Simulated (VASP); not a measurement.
Write the native input for VASP 6.6.1 that does the following.

```
Task                   : relaxation of cell and atoms
Functional             : PBE
Dispersion             : D3(BJ)
Potentials or basis    : VASP PAW PBE potentials, release 64 (Sb, S)
Cutoff                 : 600 eV
k mesh                 : 4 × 4 × 4
Occupations            : gaussian, width 0.1 eV
Spin                   : no spin polarisation
Dipole correction      : no
Further INCAR settings : ALGO = Normal; EDIFF = 1e-06; IBRION = 2; EDIFFG = -0.0325; NSW = 90; ISIF = 3
```

The structure of SbS4 lies in POSCAR:

```
SbS4
1.0
    5.9437850379      0.0000000000      0.0000000000
    0.0000000000      5.9437850379      0.0000000000
    0.0000000000      0.0000000000      5.9437850379
Sb S
1 4
Direct
    0.0000000000      0.0000000000      0.0000000000
    0.2279146151      0.2279146151      0.2279146151
    0.2279146151      0.7720853849      0.7720853849
    0.7720853849      0.2279146151      0.7720853849
    0.7720853849      0.7720853849      0.2279146151
```

This cell differs from its parent crystal: atoms taken out.

The input as run:

INCAR

```
  PREC = Accurate
  ENCUT = 600
  EDIFF = 1E-6
  ISMEAR = 0
  SIGMA = 0.1
  LREAL = False
  LASPH = True
  NELM = 100
  ALGO = Normal
  ISIF = 3
  LWAVE = False
  LCHARG = False
  GGA = PE
  IVDW = 12
  IBRION = 2
  NSW = 90
  EDIFFG = -0.0325
```

KPOINTS

```
Automatic mesh
0
Gamma
  4 4 4
```

Potentials or basis: VASP PAW PBE potentials, release 64 (Sb, S).

Run with:

```sh
$ cat potpaw_PBE.64/Sb/POTCAR potpaw_PBE.64/S/POTCAR > POTCAR
$ mpirun -np 1 vasp_std > vasp.out
```

It gave:

```json
{
  "Relaxed volume": "21.46 Å³/atom",
  "Relaxed cell": "a = 4.752 Å, b = 4.752 Å, c = 4.752 Å, α = 90.00°, β = 90.00°, γ = 90.00°",
  "Space group after relaxing (to 0.1 Å)": "P-43m (No. 215)",
  "Pressure after relaxing": "-0.1 GPa",
  "Largest force after relaxing": "0.010 eV/Å",
  "Band gap on the k mesh": "zero (an odd number of electrons rules out a gap without spin polarisation)",
  "Dispersion energy per atom": "-0.350 eV"
}
```

Caveat: the cell differs from its parent crystal (atoms taken out); the volume moved by over 15 % at a fixed basis, so the end points are rough; spin-orbit coupling is left out, which moves the levels of the heavy elements; an odd number of electrons without spin polarisation forces a metal; a magnetic or distorted state may lie lower.

It took 19 min on 1 thread of Intel(R) Xeon(R) Platinum 8259CL CPU @ 2.50GHz (Skylake/Cascade Lake) (shared host), peak memory 0.38 GiB.
